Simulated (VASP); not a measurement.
# CoCl2O2 (C2/m) in VASP: a series of runs, part 2 of 2

VASP 6.6.1. Earlier steps stand in the parts before.

## (3) Single point, PBE, collinear spin, ferromagnetic start

File INCAR:

```
PREC = Accurate
ENCUT = 520
EDIFF = 1E-7
ISMEAR = -1
SIGMA = 0.05
LREAL = F
LASPH = T
NELM = 150
ALGO = Normal
ISIF = 2
LWAVE = F
LCHARG = T
ISPIN = 2
MAGMOM = 0.5 0 0 0 0
LORBIT = 11
NUPDOWN = 0.5
LMAXMIX = 4
GGA = PE
LELF = T
LVHAR = T
NBANDS = 30
```

File KPOINTS:

```
regular mesh
0
Gamma
  4 4 7
```

File POSCAR:

```
CoCl2O2
1.0
    3.5808710000     -3.9269530000      0.0000000000
    3.5808710000      3.9269530000      0.0000000000
   -0.4203970000      0.0000000000      3.4576140000
Co Cl O
1 2 2
Direct
    0.0000000000      0.0000000000      0.0000000000
    0.7655230000      0.7655230000      0.4279410000
    0.2344770000      0.2344770000      0.5720590000
    0.7918370000      0.2081630000      0.0000000000
    0.2081630000      0.7918370000      0.0000000000
```

Potentials or basis: VASP PAW PBE potentials, release 64 (Co, Cl, O).

Launch:

```
$ cat potpaw_PBE.64/Co/POTCAR potpaw_PBE.64/Cl/POTCAR potpaw_PBE.64/O/POTCAR > POTCAR
$ mpirun -np 1 vasp_std > vasp.out
```

OUTCAR:

```text
PREC = Accurate
   ENCUT = 520
   EDIFF = 1E-7
   ISMEAR = -1
   LREAL = F
   LASPH = T
   NELM = 150
   ISIF = 2
   ISPIN = 2
   LORBIT = 11
   NUPDOWN = 0.5
   GGA = PE

 ion  position               nearest neighbor table
   1  0.000  0.000  0.000-   4 1.63   5 1.63   2 2.38   3 2.38   3 2.45   2 2.45
   2  0.766  0.766  0.428-   1 2.38   1 2.45
   3  0.234  0.234  0.572-   1 2.38   1 2.45
   4  0.792  0.208  0.000-   1 1.63
   5  0.208  0.792  0.000-   1 1.63

  LATTYP: Found a base centered monoclinic cell.
 ALAT       =     7.1617420000
 B/A-ratio  =     1.0966474358
 C/A-ratio  =     0.4863449989
 COS(beta)  =    -0.1206970018

  Lattice vectors:

 A1 = (   3.5808710000,  -3.9269530000,   0.0000000000)
 A2 = (   3.5808710000,   3.9269530000,   0.0000000000)
 A3 = (  -0.4203970000,   0.0000000000,   3.4576140000)

Analysis of symmetry for initial positions (statically):
=====================================================================
 Subroutine PRICEL returns:
 Original cell was already a primitive cell.

 Routine SETGRP: Setting up the symmetry group for a
 base centered monoclinic supercell.

 Subroutine GETGRP returns: Found  4 space group operations
 (whereof  4 operations were pure point group operations)
 out of a pool of  4 trial point group operations.

The static configuration has the point symmetry C_2h.

Analysis of symmetry for dynamics (positions and initial velocities):
=====================================================================
 Subroutine PRICEL returns:
 Original cell was already a primitive cell.

 Routine SETGRP: Setting up the symmetry group for a
 base centered monoclinic supercell.

 Subroutine GETGRP returns: Found  4 space group operations
 (whereof  4 operations were pure point group operations)
 out of a pool of  4 trial point group operations.

The dynamic configuration has the point symmetry C_2h.

Analysis of structural, dynamic, and magnetic symmetry:
[... 168 lines left out ...]
 fundamental gap:     -0.1217210912
 Fermi energy:         0.0175806141

 spin component 1

 k-point     1 :       0.0000    0.0000    0.0000
  band No.  band energies     occupation
      1     -17.8582      1.00000
      2     -16.9100      1.00000
      3     -14.2405      1.00000
      4     -13.9362      1.00000
      5      -5.2733      1.00000
      6      -4.9638      1.00000
[... 757 lines left out ...]
     28      11.8046      0.00000
     29      12.3990      0.00000

 [... further k-points ...]

 spin component 2

 k-point     1 :       0.0000    0.0000    0.0000
  band No.  band energies     occupation
      1     -17.9912      1.00000
      2     -17.0819      1.00000
      3     -14.1449      1.00000
      4     -13.8323      1.00000
      5      -5.1684      1.00000
      6      -4.8184      1.00000
[... 757 lines left out ...]
     28      11.8881      0.00000
     29      12.4405      0.00000

 [... further k-points ...]

 [bands above 29 left out]

------------------------ aborting loop because EDIFF is reached ----------------------------------------

  FORCE on cell =-STRESS in cart. coord.  units (eV):
  Direction    XX          YY          ZZ          XY          YZ          ZX
  --------------------------------------------------------------------------------------
  -------------------------------------------------------------------------------------
  Total       -0.7459587     -1.4039421     -0.7803828      0.0000000      0.0000000     -0.1707871
  in kB      -12.2906394    -23.1317712    -12.8578207      0.0000000      0.0000000     -2.8139391
  external PRESSURE =     -16.0934104 kB  Pullay stress =       0.0000000 kB

 VOLUME and BASIS-vectors are now :
 -----------------------------------------------------------------------------
  energy-cutoff  :      520.00
  volume of cell :       97.24
      direct lattice vectors                 reciprocal lattice vectors
     3.580871000 -3.926953000  0.000000000     0.139630833 -0.127325181  0.016977136
     3.580871000  3.926953000  0.000000000     0.139630833  0.127325181  0.016977136
    -0.420397000  0.000000000  3.457614000     0.000000000  0.000000000  0.289216784

 POSITION                                       TOTAL-FORCE (eV/Angst)
 -----------------------------------------------------------------------------------
      0.00000      0.00000      0.00000         0.000000      0.000000      0.000000
      5.30257      0.00000      1.47965         0.302078      0.000000      0.105576
      1.43877      0.00000      1.97796        -0.302078      0.000000     -0.105576
      3.58087     -2.29206      0.00000         0.000000     -0.538663      0.000000
      3.58087      2.29206      0.00000        -0.000000      0.538663     -0.000000
 -----------------------------------------------------------------------------------
    total drift:                                0.000000      0.000000     -0.000000

  FREE ENERGIE OF THE ION-ELECTRON SYSTEM (eV)
  ---------------------------------------------------
  free  energy   TOTEN  =       -20.5839392237 eV

  energy  without entropy=      -20.5334906580  energy(sigma->0) =      -20.55871494

 total charge

# of ion       s       p       d       tot
------------------------------------------
    1        0.463   0.838   7.200   8.500
    2        1.619   3.401   0.000   5.020
    3        1.619   3.401   0.000   5.020
    4        1.617   3.190   0.000   4.808
    5        1.617   3.190   0.000   4.808
--------------------------------------------------
tot          6.935  14.021   7.200  28.156

 magnetization (x)

# of ion       s       p       d       tot
------------------------------------------
    1       -0.001   0.003   0.509   0.511
    2        0.004   0.071   0.000   0.074
    3        0.004   0.071   0.000   0.074
    4       -0.001  -0.089   0.000  -0.090
    5       -0.001  -0.089   0.000  -0.090
--------------------------------------------------
tot          0.005  -0.034   0.509   0.480
```

OSZICAR:

```text
N       E                     dE             d eps       ncg     rms          rms(c)
DAV:   1     0.284293985609E+03    0.28429E+03   -0.15238E+04  4448   0.107E+03
DAV:   2     0.259786885408E+00   -0.28403E+03   -0.25902E+03  4932   0.274E+02
[... 16 lines left out ...]
DAV:  19    -0.205839511560E+02   -0.11064E-04   -0.34316E-05  5872   0.373E-02    0.538E-02
DAV:  20    -0.205839415503E+02    0.96057E-05   -0.12675E-05  6158   0.513E-02    0.227E-02
DAV:  21    -0.205839407274E+02    0.82286E-06   -0.37859E-06  5374   0.152E-02    0.159E-02
DAV:  22    -0.205839397456E+02    0.98182E-06   -0.66724E-07  5980   0.120E-02    0.876E-03
DAV:  23    -0.205839391836E+02    0.56199E-06   -0.40900E-07  4348   0.115E-02    0.239E-03
DAV:  24    -0.205839392237E+02   -0.40070E-07   -0.25338E-07  4014   0.352E-03
   1 F= -.20583939E+02 E0= -.20558715E+02  d E =-.504486E-01  mag=     0.5000
```

Run time: 8.1 min. Hardware: 1 thread of Intel Xeon Platinum 8259CL at 2.50GHz (Skylake/Cascade Lake), shared host; peak memory 0.33 GiB.

What came out:

| Quantity | Value |
| --- | --- |
| Free energy | -20.5839 eV |
| Pressure | -1.6 GPa |
| Largest force | 0.539 eV/Å |
| Net moment | 0.50 μB per cell |
| Site moments | Co +0.51; Cl +0.07; O -0.09 μB |
| Valence electrons inside the program's atomic spheres | Co 8.50; Cl 5.02; O 4.81 |

Forces in eV/Å, atoms in the order of the input:
```
Co   0.000  0.000  0.000
Cl   0.302  0.000  0.106
Cl  -0.302  0.000 -0.106
O    0.000 -0.539  0.000
O    0.000  0.539  0.000
```

Caveat: the total moment is fixed, so each spin has its own Fermi level and the state may be an excited one; a cell with one magnetic atom can't hold antiferromagnetic order, which such compounds often take.

## (4) Single point, PBE, collinear spin, ferromagnetic start

File INCAR:

```
SYSTEM = CoCl2O2
ALGO = Normal ; EDIFF = 1E-7
ENCUT = 520 ; GGA = PE
ISIF = 2 ; ISMEAR = -1
ISPIN = 2 ; LASPH = .TRUE.
LCHARG = .FALSE. ; LMAXMIX = 4
LORBIT = 11 ; LREAL = .FALSE.
LWAVE = .FALSE. ; MAGMOM = 1 0 0 0 0
NBANDS = 30 ; NELM = 150
NUPDOWN = 1.0 ; PREC = Accurate
SIGMA = 0.05
```

File KPOINTS:

```
k-points
0
G
  4 4 7
  0 0 0
```

POSCAR is that of step 3.

Launch:

```
$ cat potpaw_PBE.64/Co/POTCAR potpaw_PBE.64/Cl/POTCAR potpaw_PBE.64/O/POTCAR > POTCAR
$ mpirun -np 1 vasp_std > vasp.out
```

Wall time 7.8 min (1 thread of Intel Xeon Platinum 8259CL at 2.50GHz (Skylake/Cascade Lake), shared host); peak memory 0.33 GiB.

The run converged. Its results:

| Property | Result |
| --- | --- |
| Free energy | -20.6316 eV |
| Pressure | -1.5 GPa |
| Largest force | 0.518 eV/Å |
| Net moment | 1.00 μB per cell |
| Site moments | Co +0.80; Cl +0.06; O +0.01 μB |
| Valence electrons inside the program's atomic spheres | Co 8.49; Cl 5.02; O 4.81 |

Forces on the atoms (eV/Å):
```
Co   0.000  0.000  0.000
Cl   0.285  0.000  0.105
Cl  -0.285  0.000 -0.105
O    0.000 -0.518  0.000
O    0.000  0.518  0.000
```

Stress tensor (GPa, compression positive):
```
-1.17  0.00 -0.26
 0.00 -2.23  0.00
-0.26  0.00 -1.22
```

Caveat: the total moment is fixed, so each spin has its own Fermi level and the state may be an excited one; a cell with one magnetic atom can't hold antiferromagnetic order, which such compounds often take.

## (5) Single point, PBE

File INCAR:

```
  PREC = Accurate
  ENCUT = 700
  EDIFF = 1E-6
  ISMEAR = -1
  SIGMA = 0.05
  LREAL = F
  LASPH = T
  NELM = 120
  ALGO = Normal
  ISIF = 2
  LWAVE = F
  LCHARG = F
  GGA = PE
  NBANDS = 30
  GGA_COMPAT = F
```

File KPOINTS:

```
Automatic mesh
0
Gamma
  5 5 8
```

POSCAR is that of step 4.

Potentials or basis: VASP PAW PBE potentials, release 64 (Co_sv, Cl, O).

Launch:

```
$ cat potpaw_PBE.64/Co_sv/POTCAR potpaw_PBE.64/Cl/POTCAR potpaw_PBE.64/O/POTCAR > POTCAR
$ mpirun -np 1 vasp_std > vasp.out
```

It took 3.4 min on 1 thread of Intel Xeon 6975P-C (Granite Rapids), shared host; peak memory 0.4 GiB.

The run converged. Its results:

| Quantity | Value |
| --- | --- |
| Free energy | -20.7445 eV |
| Pressure | -2.1 GPa |
| Largest force | 0.559 eV/Å |
| Band gap on the k mesh | zero (an odd number of electrons rules out a gap without spin polarisation) |

Forces on the atoms (eV/Å):
```
Co   0.000  0.000  0.000
Cl   0.345  0.000  0.131
Cl  -0.345  0.000 -0.131
O    0.000 -0.559  0.000
O    0.000  0.559  0.000
```

Stress tensor (GPa, compression positive):
```
-1.69  0.00 -0.29
 0.00 -2.69  0.00
-0.29  0.00 -1.77
```

Levels at points of the mesh, in eV from the Fermi level:
| k point | band 18 | band 19 | band 20 | band 21 | band 22 | band 23 | band 24 | band 25 |
| --- | --- | --- | --- | --- | --- | --- | --- | --- |
| (0.00, 0.00, 0.00) | -1.52 | -0.89 | -0.89 | -0.80 | 0.23 | 0.33 | 0.34 | 1.95 |
| (0.00, 0.00, 0.50) | -1.66 | -1.65 | -1.35 | -1.00 | -0.04 | 0.04 | 0.21 | 1.28 |

Caveat: an odd number of electrons without spin polarisation forces a metal; a magnetic or distorted state may lie lower; the run has no spin polarisation; semilocal functionals often make such compounds metallic where correlation or magnetic order opens a gap, which also shifts bond lengths. Spin polarisation is off, so any magnetic state and its effect on volume and gap are missing.

## (6) Single point, PBE, collinear spin, ferromagnetic start

File INCAR:

```
  PREC = Accurate
  ENCUT = 520
  EDIFF = 1E-6
  ISMEAR = -1
  SIGMA = 0.05
  LREAL = F
  LASPH = T
  NELM = 150
  ALGO = Normal
  ISIF = 2
  LWAVE = F
  LCHARG = F
  ISPIN = 2
  MAGMOM = 3 0 0 0 0
  LORBIT = 11
  NUPDOWN = 3.0
  LMAXMIX = 4
  GGA = PE
  NBANDS = 30
```

File KPOINTS:

```
Automatic mesh
0
Gamma
  4 4 7
```

POSCAR is that of step 5.

Potentials or basis: VASP PAW PBE potentials, release 64 (Co, Cl, O).

Launch:

```
$ cat potpaw_PBE.64/Co/POTCAR potpaw_PBE.64/Cl/POTCAR potpaw_PBE.64/O/POTCAR > POTCAR
$ mpirun -np 1 vasp_std > vasp.out
```

Wall time 8 min (1 thread of Oxide Virtual Turin-like, shared host); peak memory 0.3 GiB.

Results (log left out):

| Quantity | Value |
| --- | --- |
| Free energy | -20.3238 eV |
| Pressure | 1.1 GPa |
| Largest force | 1.222 eV/Å |
| Net moment | 3.00 μB per cell |
| Site moments | Co +1.21; Cl +0.21; O +0.51 μB |
| Valence electrons inside the program's atomic spheres | Co 8.54; Cl 5.01; O 4.81 |

Forces on the atoms (eV/Å):
```
Co   0.000  0.000  0.000
Cl   0.361  0.000  0.111
Cl  -0.361  0.000 -0.111
O    0.000  1.222  0.000
O    0.000 -1.222  0.000
```

Stress tensor (GPa, compression positive):
```
-1.88  0.00 -0.17
 0.00  6.54  0.00
-0.17  0.00 -1.26
```

Caveat: the stress differs along the axes, from -2 to 7 GPa; the total moment is fixed, so each spin has its own Fermi level and the state may be an excited one; a cell with one magnetic atom can't hold antiferromagnetic order, which such compounds often take; forces of over 1 eV/Å act on the atoms, so gaps and moduli don't describe the material at rest.

## (7) Single point, PBE, collinear spin, ferromagnetic start

File INCAR:

```
  ALGO = Normal
  EDIFF = 1E-7
  ENCUT = 520
  GGA = PE
  ISIF = 2
  ISMEAR = -1
  ISPIN = 2
  LASPH = T
  LCHARG = F
  LMAXMIX = 4
  LORBIT = 11
  LREAL = F
  LWAVE = F
  MAGMOM = 4 0 0 0 0
  NBANDS = 30
  NELM = 150
  NUPDOWN = 4.0
  PREC = Accurate
  SIGMA = 0.05
```

File KPOINTS:

```
k-points
0
Gamma
  4 4 7
```

POSCAR is that of step 6.

Potentials or basis: VASP PAW PBE potentials, release 64 (Co, Cl, O).

Launch:

```
$ cat potpaw_PBE.64/Co/POTCAR potpaw_PBE.64/Cl/POTCAR potpaw_PBE.64/O/POTCAR > POTCAR
$ mpirun -np 1 vasp_std > vasp.out
```

OUTCAR:

```text
EDIFF = 1E-7
   ENCUT = 520
   GGA = PE
   ISIF = 2
   ISMEAR = -1
   ISPIN = 2
   LASPH = T
   LORBIT = 11
   LREAL = F
   NELM = 150
   NUPDOWN = 4.0
   PREC = Accurate

 ion  position               nearest neighbor table
   1  0.000  0.000  0.000-   4 1.63   5 1.63   2 2.38   3 2.38   3 2.45   2 2.45
   2  0.766  0.766  0.428-   1 2.38   1 2.45
   3  0.234  0.234  0.572-   1 2.38   1 2.45
   4  0.792  0.208  0.000-   1 1.63
   5  0.208  0.792  0.000-   1 1.63

  LATTYP: Found a base centered monoclinic cell.
 ALAT       =     7.1617420000
[... 1772 lines left out ...]
     3.580871000  3.926953000  0.000000000     0.139630833  0.127325181  0.016977136
    -0.420397000  0.000000000  3.457614000     0.000000000  0.000000000  0.289216784

 POSITION                                       TOTAL-FORCE (eV/Angst)
 -----------------------------------------------------------------------------------
      0.00000      0.00000      0.00000         0.000000      0.000000      0.000000
      5.30257      0.00000      1.47965         0.543049      0.000000      0.087903
      1.43877      0.00000      1.97796        -0.543049      0.000000     -0.087903
      3.58087     -2.29206      0.00000        -0.000000      2.605236      0.000000
      3.58087      2.29206      0.00000        -0.000000     -2.605236     -0.000000
 -----------------------------------------------------------------------------------
    total drift:                                0.000000      0.000000     -0.000000

  FREE ENERGIE OF THE ION-ELECTRON SYSTEM (eV)
  ---------------------------------------------------
  free  energy   TOTEN  =       -20.2080701553 eV

  energy  without entropy=      -20.1501229286  energy(sigma->0) =      -20.17909654

 total charge

# of ion       s       p       d       tot
------------------------------------------
    1        0.455   0.830   7.285   8.570
    2        1.618   3.388   0.000   5.007
    3        1.618   3.388   0.000   5.007
    4        1.615   3.198   0.000   4.813
    5        1.615   3.198   0.000   4.813
--------------------------------------------------
tot          6.922  14.002   7.285  28.209

 magnetization (x)

# of ion       s       p       d       tot
------------------------------------------
    1       -0.003  -0.015   1.416   1.398
    2        0.007   0.211   0.000   0.218
    3        0.007   0.211   0.000   0.218
    4        0.010   0.820   0.000   0.830
    5        0.010   0.820   0.000   0.830
--------------------------------------------------
tot          0.030   2.047   1.416   3.494
```

Wall time 7.9 min (1 thread of Oxide Virtual Turin-like, shared host); peak memory 0.3 GiB.

Results:

```yaml
Free_energy: -20.2081 eV
Pressure: 2.9 GPa
Largest_force: 2.605 eV/Å
Net_moment: 4.00 μB per cell
Site_moments: Co +1.40; Cl +0.22; O +0.83 μB
Valence_electrons_inside_the_program's_atomic_spheres: Co 8.57; Cl 5.01; O 4.81
```

Forces on the atoms (eV/Å):
```
Co   0.000  0.000  0.000
Cl   0.543  0.000  0.088
Cl  -0.543  0.000 -0.088
O    0.000  2.605  0.000
O    0.000 -2.605  0.000
```

Caveat: the stress differs along the axes, from -3 to 14 GPa; the total moment is fixed, so each spin has its own Fermi level and the state may be an excited one; a cell with one magnetic atom can't hold antiferromagnetic order, which such compounds often take; forces of over 1 eV/Å act on the atoms, so gaps and moduli don't describe the material at rest.

## (8) The runs side by side

```tsv
potentials or basis	spin	fixed moment (μB)	k mesh	cutoff (eV)	pressure (GPa)	moment (μB)	largest force (eV/Å)
VASP PAW PBE potentials, release 64 (Co, Cl, O)	collinear, zero start	0.0	4 × 4 × 7	520	-1.8	0.00	0.49
VASP PAW PBE potentials, release 64 (Co, Cl, O)	collinear, ferromagnetic start	0.5	4 × 4 × 7	520	-1.6	0.50	0.54
VASP PAW PBE potentials, release 64 (Co, Cl, O)	collinear, ferromagnetic start	1.0	4 × 4 × 7	520	-1.5	1.00	0.52
VASP PAW PBE potentials, release 64 (Co_sv, Cl, O)	off	-	5 × 5 × 8	700	-2.1	-	0.56
VASP PAW PBE potentials, release 64 (Co, Cl, O)	collinear, ferromagnetic start	3.0	4 × 4 × 7	520	1.1	3.00	1.22
VASP PAW PBE potentials, release 64 (Co, Cl, O)	collinear, ferromagnetic start	4.0	4 × 4 × 7	520	2.9	4.00	2.61
```

Alike in all rows: task single point; level PBE; cell as given; smearing fermi-dirac 0.05 eV.

Caveats: the total moment is fixed, so each spin has its own Fermi level and the state may be an excited one (at least some runs); a cell with one magnetic atom can't hold antiferromagnetic order, which such compounds often take (at least some runs); forces of over 1 eV/Å act on the atoms, so gaps and moduli don't describe the material at rest (at least some runs); the total moment is fixed, so each spin has its own Fermi level (at least some runs); an odd number of electrons without spin polarisation forces a metal (at least some runs); a magnetic or distorted state may lie lower (at least some runs); semilocal functionals often make such compounds metallic where correlation or magnetic order opens a gap, which also shifts bond lengths (at least some runs).

Absolute energies hang on the potentials; compare differences alone.
